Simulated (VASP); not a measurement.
# Ag (I4/mmm) in VASP: notebook, part 2 of 2

VASP 6.6.1. Earlier steps stand in the parts before.

## Step 3: Relaxation of cell and atoms, PBE

Input file INCAR:

```
SYSTEM = Ag
PREC     = Accurate       ! precision mode
ENCUT    = 600            ! plane-wave cutoff, eV
EDIFF    = 1E-6           ! SCF threshold, eV
ISMEAR   = 0              ! smearing method
SIGMA    = 0.1            ! smearing width, eV
LREAL    = .False.        ! projectors in reciprocal space
LASPH    = .True.         ! aspherical terms in the spheres
NELM     = 100            ! most SCF steps
ALGO     = Normal         ! electronic algorithm
ISIF     = 3              ! what is computed and relaxed
LWAVE    = .False.        ! write WAVECAR
LCHARG   = .False.        ! write CHGCAR
GGA      = PE             ! functional
IBRION   = 2              ! ionic algorithm
NSW      = 80             ! ionic steps
EDIFFG   = -0.05          ! ionic threshold
```

Input file KPOINTS:

```
regular mesh
0
Gamma
  10 10 10
  0 0 0
```

Input file POSCAR:

```
Ag
1.0
   -1.5724894136      1.5724894136      1.4702072501
    1.5724894136     -1.5724894136      1.4702072501
    1.5724894136      1.5724894136     -1.4702072501
Ag
1
Direct
    0.0000000000      0.0000000000      0.0000000000
```

Potentials or basis: VASP PAW PBE potentials, release 64 (Ag).

Run with:

```bash
$ cat potpaw_PBE.64/Ag/POTCAR > POTCAR
$ mpirun -np 1 vasp_std > vasp.out
```

OUTCAR:

```text
SYSTEM = Ag
   PREC = Accurate
   ENCUT = 600
   EDIFF = 1E-6
   ISMEAR = 0
   LREAL = .False.
   LASPH = .True.
   NELM = 100
   ISIF = 3
   GGA = PE
   IBRION = 2
   NSW = 80
   EDIFFG = -0.05

 ion  position               nearest neighbor table
   1  0.000  0.000  0.000-

  LATTYP: Found a body centered tetragonal cell.
 ALAT       =     3.1449788272
 C/A-ratio  =     0.9349552610

  Lattice vectors:

 A1 = (  -1.5724894136,   1.5724894136,   1.4702072501)
 A2 = (   1.5724894136,  -1.5724894136,   1.4702072501)
 A3 = (   1.5724894136,   1.5724894136,  -1.4702072501)

Analysis of symmetry for initial positions (statically):
=====================================================================
 Subroutine PRICEL returns:
 Original cell was already a primitive cell.

 Routine SETGRP: Setting up the symmetry group for a
 body centered tetragonal supercell.

 Subroutine GETGRP returns: Found 16 space group operations
 (whereof 16 operations were pure point group operations)
 out of a pool of 16 trial point group operations.

The static configuration has the point symmetry D_4h.

Analysis of symmetry for dynamics (positions and initial velocities):
=====================================================================
 Subroutine PRICEL returns:
 Original cell was already a primitive cell.

[... 143 lines left out ...]
   NGX = 11   NGY = 11   NGZ = 11

--------------------------------------- Ionic step        1  -------------------------------------------

 number of electron      11.0000003 magnetization

 Free energy of the ion-electron system (eV)
  ---------------------------------------------------
  ext. energy  EPLUGINS =         0.00000000
  ---------------------------------------------------
  free energy    TOTEN  =        -2.37340875 eV

  energy without entropy =       -2.36946114  energy(sigma->0) =       -2.37143494

 E-fermi :  10.9713     XC(G=0): -13.1887

 val. band max:       10.9414083889   @ k =   0.5000   0.2000   0.1000
 cond. band min:      11.0069276484   @ k =   0.2000   0.2000   0.1000
 fundamental gap:      0.0655192594
 Fermi energy:        10.9713194565

 k-point     1 :       0.0000    0.0000    0.0000
  band No.  band energies     occupation
      1       1.8427      2.00000
      2       4.9836      2.00000
      3       5.4065      2.00000
      4       5.4065      2.00000
      5       6.6843      2.00000
      6       7.1842      2.00000
      7      28.8702      0.00000
      8      28.8702      0.00000
      9      30.2965      0.00000
[... 450 lines left out ...]
--------------------------------------- Ionic step        6  -------------------------------------------

 number of electron      11.0000000 magnetization

 Free energy of the ion-electron system (eV)
  ---------------------------------------------------
  ext. energy  EPLUGINS =         0.00000000
  ---------------------------------------------------
  free energy    TOTEN  =        -2.67057555 eV

  energy without entropy =       -2.66778868  energy(sigma->0) =       -2.66918211

 E-fermi :   7.6897     XC(G=0): -11.8830

 val. band max:        7.6872829504   @ k =  -0.2000   0.4000   0.2000
 cond. band min:       7.7214990254   @ k =   0.5000   0.3000  -0.0000
 fundamental gap:      0.0342160749
 Fermi energy:         7.6896723864

 k-point     1 :       0.0000    0.0000    0.0000
  band No.  band energies     occupation
      1       0.3243      2.00000
      2       2.6766      2.00000
      3       3.1829      2.00000
      4       3.1829      2.00000
      5       3.8246      2.00000
      6       4.4058      2.00000
      7      24.6890      0.00000
      8      24.6890      0.00000
      9      26.9580      0.00000
[... 304 lines left out ...]
  FREE ENERGIE OF THE ION-ELECTRON SYSTEM (eV)
  ---------------------------------------------------
  free  energy   TOTEN  =        -2.6705755495 eV

  energy  without entropy=       -2.6677886789  energy(sigma->0) =       -2.66918211

 reached required accuracy - stopping structural energy minimisation
```

OSZICAR:

```text
N       E                     dE             d eps       ncg     rms          rms(c)
DAV:   1     0.499652006355E+02    0.49965E+02   -0.64742E+03  1844   0.128E+03
DAV:   2    -0.230141631273E+01   -0.52267E+02   -0.50127E+02  1876   0.230E+02
DAV:   3    -0.267556847268E+01   -0.37415E+00   -0.37392E+00  2085   0.239E+01
[... 46 lines left out ...]
DAV:   2    -0.268306182592E+01    0.26023E-01   -0.13867E-02  1889   0.167E+00    0.602E-01
DAV:   3    -0.267047781752E+01    0.12584E-01   -0.21075E-02  1959   0.171E+00    0.180E-01
DAV:   4    -0.267056172861E+01   -0.83911E-04   -0.79726E-04  1900   0.404E-01    0.136E-01
DAV:   5    -0.267057567236E+01   -0.13944E-04   -0.11547E-05  1985   0.336E-02    0.130E-02
DAV:   6    -0.267057554946E+01    0.12290E-06   -0.48678E-07   972   0.852E-03
   6 F= -.26705755E+01 E0= -.26691821E+01  d E =-.443631E-02
```

Run time: 31 s. Hardware: 1 thread of Intel Xeon Platinum 8488C (Sapphire Rapids), shared host; peak memory 0.16 GiB.

What came out:

```
Free energy                            : -2.6706 eV
Relaxed volume                         : 18.01 Å³/atom
Relaxed cell                           : a = 2.868 Å, b = 2.868 Å, c = 2.868 Å, α = 106.59°, β = 106.59°, γ = 115.40°
Space group after relaxing (to 0.05 Å) : I4/mmm (No. 139)
Energy gained by relaxing              : 297.2 meV/atom
Ionic steps                            : 6
Pressure after relaxing                : 0.0 GPa
```

Stress tensor (GPa, compression positive):
```
 0.26  0.00  0.00
 0.00  0.26  0.00
 0.00  0.00 -0.38
```

The path:
```csv
step,energy change (eV),largest force (eV/Å),pressure (GPa),volume (Å³)
1,0.0000,0.0000,34.18,14.54
2,-0.1367,0.0000,-9.70,22.10
3,-0.2927,0.0000,-0.30,18.08
4,-0.2927,0.0000,0.03,18.01
5,-0.2942,0.0000,0.04,18.01
6,-0.2972,0.0000,0.05,18.01
```

Final structure:
```
Ag
1.0
    -1.71407    1.71407    1.53252
     1.71407   -1.71407    1.53252
     1.71407    1.71407   -1.53252
Ag
1
Direct
  0.00000 0.00000 0.00000
```

Levels at points of the mesh, in eV from the Fermi level:
```
           k point  band 3  band 4  band 5  band 6  band 7  band 8  band 9
(0.00, 0.00, 0.00)   -4.51   -4.51   -3.87   -3.28   17.00   17.00   19.27
(0.50, 0.00, 0.00)   -3.59   -3.09   -2.60    0.33    4.29   12.62   13.26
(0.50, 0.50, 0.00)   -3.96   -3.54   -2.65   -0.33    3.16   14.45   15.85
(0.50, 0.50, 0.50)   -2.85   -2.85   -2.71    5.75    5.75    9.03   11.10
```

Caveat: the volume moved by over 15 % at a fixed basis, so the end points are rough.
